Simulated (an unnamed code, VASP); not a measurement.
**Be2ZnSe3 in VASP and in the unnamed code**

The input INCAR:

```
  ALGO = Normal
  EDIFF = 1E-6
  EDIFFG = -0.04
  ENCUT = 600
  GGA = PE
  IBRION = 2
  ISIF = 3
  ISMEAR = 0
  LASPH = T
  LCHARG = F
  LREAL = F
  LWAVE = F
  NELM = 80
  NSW = 90
  PREC = Accurate
  SIGMA = 0.1
```

KPOINTS

```
k-points
0
Gamma
  4 4 4
```

The input POSCAR:

```
Be2ZnSe3
1.0
    4.2996125100      0.0000000000      0.0000000000
    0.0000000000      4.2996125100      0.0000000000
    0.0000000000      0.0000000000      6.4142337000
Be Zn Se
2 1 3
Direct
    0.5000000000      0.5000000000      0.2400773900
    0.5000000000      0.5000000000      0.7599226100
    0.0000000000      0.0000000000      0.5000000000
    0.5000000000      0.5000000000      0.0000000000
    0.5000000000      0.5000000000      0.5000000000
    0.0000000000      0.0000000000      0.0000000000
```

Input for the unnamed code:

```yaml
crystal:
  lattice:
    - [4.29961251, 0.0, 0.0]
    - [0.0, 4.29961251, 0.0]
    - [0.0, 0.0, 6.4142337]
  atoms:
    - { symbol: Be, position: [0.5, 0.5, 0.24007739] }
    - { symbol: Be, position: [0.5, 0.5, 0.75992261] }
    - { symbol: Zn, position: [0.0, 0.0, 0.5] }
    - { symbol: Se, position: [0.5, 0.5, 0.0] }
    - { symbol: Se, position: [0.5, 0.5, 0.5] }
    - { symbol: Se, position: [0.0, 0.0, 0.0] }
basis:
  ecutwfc: 420
kpoints:
  mp_grid: { grid: [4, 4, 4] }
hamiltonian:
  xc: pbe
scf:
  occupations: { method: gaussian, width: 0.1 }
  lower_state_search: "off"
output:
  forces: true
  stress: true
  eigenvalues: true
relax:
  adjacent_minimum: "off"
  f_tol: 0.04
  max_steps: 70
  cell: { stress_tol: 0.4 }
```

Alike in both runs: task relaxation of cell and atoms; functional PBE; k mesh 4 × 4 × 4; occupations gaussian, width 0.1 eV; no spin polarisation.

|  | VASP | unnamed code |
| --- | --- | --- |
| version | VASP 6.6.1 | unnamed code |
| potentials or method | VASP PAW PBE potentials, release 64 (Be, Zn, Se), cutoff 600 eV | scalar-relativistic, plane waves, PAW |
| valence electrons in the cell | 34 | 64 |

The unnamed code gave:

```
gap on the k mesh at the Fermi level, each at its own relaxed structure (eV) : none
relaxed volume (Å³/atom)                                                     : 26.57
relaxed cell length with the largest relative difference (Å)                 : 7.915
```

Q: Which values does VASP return?

A: gap on the k mesh at the Fermi level, each at its own relaxed structure (eV): none; relaxed volume (Å³/atom): 26.61; relaxed cell length with the largest relative difference (Å): 7.924.

A gap of «none» marks a metal or a gap that the smearing closes. VASP's potentials hold 34 valence electrons a cell and the unnamed code's 64, so a difference there can come from the potentials and not from the codes.

The k mesh is coarse, so the values compare programs but aren't converged. Noted on VASP's run: the volume moved by over 15 %.

Cost of the runs:

|  | VASP | unnamed code |
| --- | --- | --- |
| wall time | not given | 20 s |
| run on | 1 core | 1 thread |
| processor | AMD EPYC 9R45 (Zen 5) | AMD EPYC 9R45 (Zen 5) |
| launch command | `mpirun -np 1 vasp_std > vasp.out` | `dft run input.yaml --threads 1 --pin off --max-ram 2560MiB --backend cpu --events-out ev --progress --plain --runs-dir out` |

Each time is that of a single run on a host shared with other jobs, which can slow it. The unnamed code's time covers its whole relaxation, of 10 steps. The unnamed code was a development build.
